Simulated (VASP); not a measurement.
# Hf2N (P1) in VASP: further runs

The runs below take Hf2N through single point, with r2SCAN.

All numbers are computed with VASP 6.6.1; they aren't measurements. Logs are shortened: lines on timing, memory, paths and dates and some standing lists are left out, and cuts for length are marked.

**1. The cell of the first run**

The typed cell holds 6 atoms: a = 5.370 Å, b = 5.341 Å, c = 3.280 Å, α = 90.47°, β = 90.22°, γ = 88.55°.

**2. Single point, r2SCAN**

Contents of POSCAR:

```
Hf2N
1.0
    5.3693977654      0.0676091837     -0.0100803791
    0.0676091837      5.3410076941     -0.0219378807
   -0.0061511044     -0.0133866191      3.2797232594
Hf N
4 2
Direct
    0.3051421287      0.3155232424      0.0022894410
    0.7149827838      0.7047324257     -0.0067798012
    0.7914297399      0.2086445349      0.4845145773
    0.2056250317      0.8024808480      0.5019572923
    0.0025836130      0.0049123148     -0.0173675411
    0.5018637063      0.5025965176      0.5211968231
```

Contents of INCAR.step1:

```
SYSTEM = Hf2N
PREC     = Accurate       ! precision mode
ENCUT    = 520            ! plane-wave cutoff, eV
ISMEAR   = 0              ! smearing method
SIGMA    = 0.1            ! smearing width, eV
LREAL    = .FALSE.        ! projectors in reciprocal space
LASPH    = .TRUE.         ! aspherical terms in the spheres
NELM     = 100            ! most SCF steps
NBANDS   = 34             ! bands
GGA      = PE             ! functional
ALGO     = Normal         ! electronic algorithm
EDIFF    = 1E-4           ! SCF threshold, eV
LWAVE    = .TRUE.         ! write WAVECAR
LCHARG   = .FALSE.        ! write CHGCAR
```

Contents of INCAR.step2:

```
SYSTEM = Hf2N
PREC     = Accurate       ! precision mode
ENCUT    = 520            ! plane-wave cutoff, eV
EDIFF    = 1E-6           ! SCF threshold, eV
ISMEAR   = 0              ! smearing method
SIGMA    = 0.1            ! smearing width, eV
LREAL    = .FALSE.        ! projectors in reciprocal space
LASPH    = .TRUE.         ! aspherical terms in the spheres
NELM     = 100            ! most SCF steps
ALGO     = Normal         ! electronic algorithm
ISIF     = 2              ! what is computed and relaxed
LWAVE    = .FALSE.        ! write WAVECAR
LCHARG   = .TRUE.         ! write CHGCAR
METAGGA  = R2SCAN         ! meta-GGA
LMIXTAU  = .TRUE.       
LELF     = .TRUE.         ! ELF
LVHAR    = .TRUE.       
NBANDS   = 34             ! bands
ISTART   = 1
```

Contents of KPOINTS:

```
regular mesh
0
G
  1 1 1
  0 0 0
```

Potentials or basis: VASP PAW PBE potentials, release 64 (Hf_pv, N).

On the command line:

```
$ cat potpaw_PBE.64/Hf_pv/POTCAR potpaw_PBE.64/N/POTCAR > POTCAR
$ cp INCAR.step1 INCAR
$ mpirun -np 1 vasp_gam > vasp.out
$ cp INCAR.step2 INCAR
$ mpirun -np 1 vasp_gam > vasp.out
```

OUTCAR:

```text
SYSTEM = Hf2N
   PREC = Accurate
   ENCUT = 520
   EDIFF = 1E-6
   ISMEAR = 0
   LREAL = .FALSE.
   LASPH = .TRUE.
   NELM = 100
   ISIF = 2
   METAGGA = R2SCAN
   ISTART = 1

 ion  position               nearest neighbor table
   1  0.305  0.316  0.002-   6 2.17   6 2.24   5 2.35   2 3.07   3 3.09   4 3.10   4 3.12   3 3.16
                             4 3.24   3 3.25   4 3.26   3 3.29   2 3.75
   2  0.715  0.705  0.993-   6 2.21   5 2.25   6 2.36   1 3.07   3 3.13   3 3.14   4 3.15   3 3.16
                             4 3.17   4 3.20   3 3.21   4 3.24   1 3.75
   3  0.791  0.209  0.485-   6 2.18   5 2.26   5 2.26   4 3.07   1 3.09   2 3.13   2 3.14   1 3.16
                             2 3.16   2 3.21   1 3.25   1 3.29   4 3.87
   4  0.206  0.802  0.502-   5 2.18   6 2.23   5 2.28   3 3.07   1 3.10   1 3.12   2 3.15   2 3.17
                             2 3.20   1 3.24   2 3.24   1 3.26   3 3.87
   5  0.003  0.005  0.983-   4 2.18   2 2.25   3 2.26   3 2.26   4 2.28   1 2.35
   6  0.502  0.503  0.521-   1 2.17   3 2.18   2 2.21   4 2.23   1 2.24   2 2.36

  LATTYP: Found a triclinic cell.
 ALAT       =     5.3414806431
 B/A-ratio  =     1.0053079328
 C/A-ratio  =     0.6140163311
 COS(alpha) =     0.0038039186
 COS(beta)  =     0.0082120039
 COS(gamma) =     0.0252535122

  Lattice vectors:

 A1 = (   0.0676091837,   5.3410076941,  -0.0219378807)
 A2 = (   5.3693977654,   0.0676091837,  -0.0100803791)
 A3 = (   0.0061511044,   0.0133866191,  -3.2797232594)

Analysis of symmetry for initial positions (statically):
=====================================================================
 Subroutine PRICEL returns:
 Original cell was already a primitive cell.

 Routine SETGRP: Setting up the symmetry group for a
 triclinic supercell.

 Subroutine GETGRP returns: Found  1 space group operations
 (whereof  1 operations were pure point group operations)
 out of a pool of  2 trial point group operations.

The static configuration has the point symmetry C_1 .

Analysis of symmetry for dynamics (positions and initial velocities):
=====================================================================
 Subroutine PRICEL returns:
 Original cell was already a primitive cell.

 Routine SETGRP: Setting up the symmetry group for a
 triclinic supercell.

 Subroutine GETGRP returns: Found  1 space group operations
 (whereof  1 operations were pure point group operations)
 out of a pool of  2 trial point group operations.

The dynamic configuration has the point symmetry C_1 .

 Subroutine INISYM returns: Found  1 space group operations
 (whereof  1 operations are pure point group operations),
 and found     1 'primitive' translations

----------------------------------------------------------------------------------------

                                     Primitive cell

  volume of cell :      94.0390

  direct lattice vectors                    reciprocal lattice vectors
     5.369397765  0.067609184 -0.010080379     0.186270936 -0.002356517  0.000339732
     0.067609184  5.341007694 -0.021937881    -0.002356517  0.187263537  0.000759921
    -0.006151104 -0.013386619  3.279723259     0.000556750  0.001245352  0.304909901

  length of vectors
     5.369832863  5.341480643  3.279756347     0.186286151  0.187279906  0.304912953

  position of ions in fractional coordinates (direct lattice)
     0.305142129  0.315523242  0.002289441
     0.714982784  0.704732426  0.993220199
     0.791429740  0.208644535  0.484514577
     0.205625032  0.802480848  0.501957292
     0.002583613  0.004912315  0.982632459
     0.501863706  0.502596518  0.521196823

  ion indices of the primitive-cell ions
   primitive index   ion index
                 1           1
                 2           2
                 3           3
                 4           4
                 5           5
                 6           6

----------------------------------------------------------------------------------------

 KPOINTS: regular mesh

Automatic generation of k-mesh.
 Grid dimensions read from file:
 generate k-points for:    1    1    1

 Generating k-lattice:

  Cartesian coordinates                     Fractional coordinates (reciprocal lattice)
     0.186270936 -0.002356517  0.000339732     1.000000000  0.000000000 -0.000000000
    -0.002356517  0.187263537  0.000759921     0.000000000  1.000000000  0.000000000
     0.000556750  0.001245352  0.304909901    -0.000000000  0.000000000  1.000000000

  Length of vectors
     0.186286151  0.187279906  0.304912953

  Shift w.r.t. Gamma in fractional coordinates (k-lattice)
     0.000000000  0.000000000  0.000000000

 Subroutine IBZKPT returns following result:
 ===========================================

 Found      1 irreducible k-points:

 Following reciprocal coordinates:
            Coordinates               Weight
  0.000000  0.000000  0.000000      1.000000
   k-points           NKPTS =      1   k-points in BZ     NKDIM =      1   number of bands    NBANDS=     34
   number of dos      NEDOS =    301   number of ions     NIONS =      6
   total plane-waves  NPLWV =  38400
   dimension x,y,z NGX =    40 NGY =   40 NGZ =   24
   dimension x,y,z NGXF=    80 NGYF=   80 NGZF=   48
   ions per type =               4   2
   NGX,Y,Z   is equivalent  to a cutoff of  12.38, 12.45, 12.17 a.u.
   NGXF,Y,Z  is equivalent  to a cutoff of  24.77, 24.90, 24.33 a.u.
 SYSTEM =  Hf2N
   PREC   = accura    normal or accurate (medium, high low for compatibility)
   ISTART =      1    job   : 0-new  1-cont  2-samecut
   ICHARG =      0    charge: 1-file 2-atom 10-const
   ISPIN  =      1    spin polarized calculation?
   LNONCOLLINEAR =      F non collinear calculations
   LSORBIT =      F    spin-orbit coupling
   LASPH  =      T    aspherical Exc in radial PAW
   ENCUT  =  520.0 eV  38.22 Ry    6.18 a.u.   9.98  9.93  6.10*2*pi/ulx,y,z
   NELM   =    100;   NELMIN=  2; NELMDL=  0     # of ELM steps
   EDIFF  = 0.1E-05   stopping-criterion for ELM
   LREAL  =      F    real-space projection
   EDIFFG = 0.1E-04   stopping-criterion for IOM
   NSW    =      0    number of steps for IOM
   IBRION =     -1    ionic relax: 0-MD 1-quasi-New 2-CG
   NFREE  =      0    steps in history (QN), initial steepest desc. (CG)
   ISIF   =      2    stress and relaxation
   ISYM   =      2    0-nonsym 1-usesym 2-fastsym
   POTIM  = 0.5000    time-step for ionic-motion
   TEBEG  =    0.0;   TEEND  =   0.0 temperature during run
   PSTRESS=    0.0 pullay stress
   NELECT =      50.0000    total number of electrons
   NUPDOWN=      -1.0000    fix difference up-down
   EMIN   =  10.00;   EMAX   =-10.00  energy-range for DOS
   EFERMI =   0.00;   METHOD = LEGACY
   ISMEAR =     0;   SIGMA  =   0.10  broadening in eV -4-tet -1-fermi 0-gaus
   EFERMI_NEDOS =   21; number of points for ismear=-14 and -15
   IALGO  =     38    algorithm
   IMIX   =      4    mixing-type and parameters
     AMIX     =   0.40;   BMIX     =  1.00
     AMIX_MAG =   1.60;   BMIX_MAG =  1.00
  volume/ion in A,a.u.               =      15.67       105.77
  Fermi-wavevector in a.u.,A,eV,Ry     =   1.326260  2.506269 23.932197  1.758967
  Thomas-Fermi vector in A             =   2.455660
   LORBIT       =      0    0 simple, 1 ext, 2 COOP (PROOUT), +10 PAW based schemes
   METAGGA = R2SCAN    functional components
   LHFCALC =     F    Hartree Fock is set to
   AEXX    =    0.0000 exact exchange contribution
   IVDW    =     0    specifies the selected vdW correction
   LEPSILON=     F    determine dielectric tensor
   LRPA    =     F    only Hartree local field effects (RPA)
 non-spin polarized calculation
 Gauss-broadening in eV      SIGMA  =   0.10
  energy-cutoff  :      520.00
  volume of cell :       94.04
 maximum number of plane-waves:      1259
 NGX is ok and might be reduce to    40
   NGX = 19   NGY = 19   NGZ = 13

 number of electron      50.0000002 magnetization

 Free energy of the ion-electron system (eV)
  ---------------------------------------------------
  ext. energy  EPLUGINS =         0.00000000
  ---------------------------------------------------
  free energy    TOTEN  =      -203.34666893 eV

  energy without entropy =     -203.29637857  energy(sigma->0) =     -203.32152375

 E-fermi :   6.9291     XC(G=0): -12.6495

 val. band max:        6.8386401939   @ k =   0.0000   0.0000   0.0000
 cond. band min:       7.0202887386   @ k =   0.0000   0.0000   0.0000
 fundamental gap:      0.1816485447
 Fermi energy:         6.9291079607

 k-point     1 :       0.0000    0.0000    0.0000
  band No.  band energies     occupation
      1     -26.5571      2.00000
      2     -26.1524      2.00000
      3     -26.0853      2.00000
      4     -25.9950      2.00000
      5     -25.9655      2.00000
      6     -25.7666      2.00000
[... 26 lines left out ...]
     33       9.1854      0.00000
     34       9.2635      0.00000

------------------------ aborting loop because EDIFF is reached ----------------------------------------

  FORCE on cell =-STRESS in cart. coord.  units (eV):
  Direction    XX          YY          ZZ          XY          YZ          ZX
  --------------------------------------------------------------------------------------
  -------------------------------------------------------------------------------------
  Total       15.4837063     -1.3825787     -2.7275686      0.6262064      0.0848442     -0.1240222
  in kB      263.8016347    -23.5555057    -46.4705948     10.6689101      1.4455216     -2.1130118
  external PRESSURE =      64.5918447 kB  Pullay stress =       0.0000000 kB

 VOLUME and BASIS-vectors are now :
 -----------------------------------------------------------------------------
  energy-cutoff  :      520.00
  volume of cell :       94.04
      direct lattice vectors                 reciprocal lattice vectors
     5.369397765  0.067609184 -0.010080379     0.186270936 -0.002356517  0.000339732
     0.067609184  5.341007694 -0.021937881    -0.002356517  0.187263537  0.000759921
    -0.006151104 -0.013386619  3.279723259     0.000556750  0.001245352  0.304909901

 POSITION                                       TOTAL-FORCE (eV/Angst)
 -----------------------------------------------------------------------------------
      1.65975      1.70581     -0.00249        -1.171726      1.305554      0.787189
      3.88056      3.79902      3.23482         0.428987      0.460239     -0.563431
      4.26063      1.16139      1.57652        -0.870556      0.234813     -0.289996
      1.15525      4.29324      1.62660         0.223619      1.810359      0.660215
      0.00816      0.01326      3.22263         2.086615     -1.059003      0.468249
      2.72548      2.71133      1.69330        -0.696939     -2.751962     -1.062226
 -----------------------------------------------------------------------------------
    total drift:                                0.001465      0.001020      0.000147

  FREE ENERGIE OF THE ION-ELECTRON SYSTEM (eV)
  ---------------------------------------------------
  free  energy   TOTEN  =      -203.3466689332 eV

  energy  without entropy=     -203.2963785657  energy(sigma->0) =     -203.32152375
```

Wall time 29 s (1 thread of AMD EPYC 9R45 (Zen 5), shared host); peak memory 0.16 GiB.

Results:

| Property | Result |
| --- | --- |
| Free energy | -203.3467 eV |
| Pressure | 6.5 GPa |
| Largest force | 3.031 eV/Å |
| Band gap on the k mesh | 0.18 eV |

Forces on the atoms (eV/Å):
```
Hf  -1.172  1.306  0.787
Hf   0.429  0.460 -0.563
Hf  -0.871  0.235 -0.290
Hf   0.224  1.810  0.660
N    2.087 -1.059  0.468
N   -0.697 -2.752 -1.062
```

Stress tensor (GPa, compression positive):
```
26.38  1.07 -0.21
 1.07 -2.36  0.14
-0.21  0.14 -4.65
```

Caveat: the k points lie up to 1.92 Å⁻¹ apart; the PAW data sets were made with another functional, which shifts forces and pressure a little; spin-orbit coupling is left out, which moves the levels of the heavy elements. A k mesh can miss the band edges.

(Part 1 of 3 ends here.)
